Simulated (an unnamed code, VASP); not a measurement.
**One calculation of PN, two programs**

```
P N
1.0
     2.61647    0.00000    0.00000
     0.00000    2.61647    0.00000
     0.00000    0.00000    2.71790
P N
1 1
Direct
  0.00000 0.00000 0.00000
  0.50000 0.50000 0.50000
```

Change from the starting cell: species swapped into the TiIn type (P4/mmm, No. 123).

Alike in both runs: functional PBE; dispersion D3(BJ); k mesh 6 × 6 × 4; occupations gaussian, width 0.1 eV; no spin polarisation.

The unnamed code relaxed the structure, and its values are those at the end. VASP's run is a single point on that final structure, the one shown.

|  | VASP | unnamed code |
| --- | --- | --- |
| version | VASP 6.6.1 | unnamed code |
| potentials or method | VASP PAW PBE potentials, release 64 (P, N) | scalar-relativistic, plane waves, PAW |
| plane-wave cutoff (eV) | 600 | 420 |
| valence electrons in the cell | 10 | 10 |

The unnamed code gave:

- gap on the k mesh at the Fermi level (eV): none
- pressure (GPa): 0.0

Q: Estimate VASP's values.

A: gap on the k mesh at the Fermi level (eV): none; pressure (GPa): -0.4.

A gap of «none» marks a metal or a gap that the smearing closes. The unnamed code's warnings: dispersion switch in reach.

The k mesh is coarse, so the values compare programs but aren't converged.

Run times:

|  | unnamed code | VASP |
| --- | --- | --- |
| wall time | 17 s | not given |
| run on | 1 thread | 1 core |
| processor | Arm Neoverse N1 | Intel Xeon 8259CL |
| launch command | `dft run input.yaml --threads 1 --pin off --max-ram 2560MiB --backend cpu --events-out ev --progress --plain --runs-dir out` | `mpirun -np 1 vasp_std > vasp.out` |

Each time is that of a single run on a host shared with other jobs, which can slow it. The unnamed code's time covers its whole relaxation, of 13 steps. The unnamed code was a development build.
